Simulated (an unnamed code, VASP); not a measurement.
**ScBiTe3: VASP beside the unnamed code**

```
CELL_PARAMETERS angstrom
2.96531 -2.96625 0.00000
2.96531 2.96625 0.00000
0.00000 0.00000 9.42165
ATOMIC_POSITIONS crystal
Sc 0.00000 0.00000 0.50000
Bi 0.50000 0.50000 0.00000
Te 0.50000 0.50000 0.33541
Te 0.50000 0.50000 0.66459
Te 0.00000 0.00000 0.00000
```

Alike in both runs: functional PBE; k mesh 4 × 4 × 2; occupations gaussian, width 0.1 eV; no spin polarisation.

The unnamed code relaxed the structure, and its values are those at the end. VASP's run is a single point on that final structure, the one shown.

```csv
,VASP,unnamed code
version,VASP 6.6.1,unnamed code
potentials or method,"VASP PAW PBE potentials, release 64 (Sc_sv, Bi_d, Te)","scalar-relativistic, plane waves, PAW"
plane-wave cutoff (eV),520,420
valence electrons in the cell,44,74
```

```tsv
	VASP	unnamed code	unnamed code less VASP
gap on the k mesh at the Fermi level (eV)	none	none	-
pressure (GPa)	0.0	0.0	0.00
rms of the force components (eV/Å)	0.012	0.009	-0.0021
```

A gap of «none» marks a metal or a gap that the smearing closes. With one functional, cell and mesh, what is left measures potentials, basis and numerics. VASP's potentials hold 44 valence electrons a cell and the unnamed code's 74, so a difference there can come from the potentials and not from the codes.

The k mesh is coarse, so the values compare programs but aren't converged. Spin-orbit coupling is off throughout.

Cost of the runs:

|  | VASP | unnamed code |
| --- | --- | --- |
| wall time | not given | 44 s |
| run on | 1 core | 1 thread |
| processor | virtual AMD Turin | Arm Neoverse V2 |
| launch command | `mpirun -np 1 vasp_std > vasp.out` | `dft run input.yaml --threads 1 --pin off --max-ram 2560MiB --backend cpu --events-out ev --progress --plain --runs-dir out` |

Each run was timed once on a host shared with other jobs, which can slow it. The unnamed code's time covers its whole relaxation, of 6 steps. The unnamed code was a development build. These times show the scale of the cost.
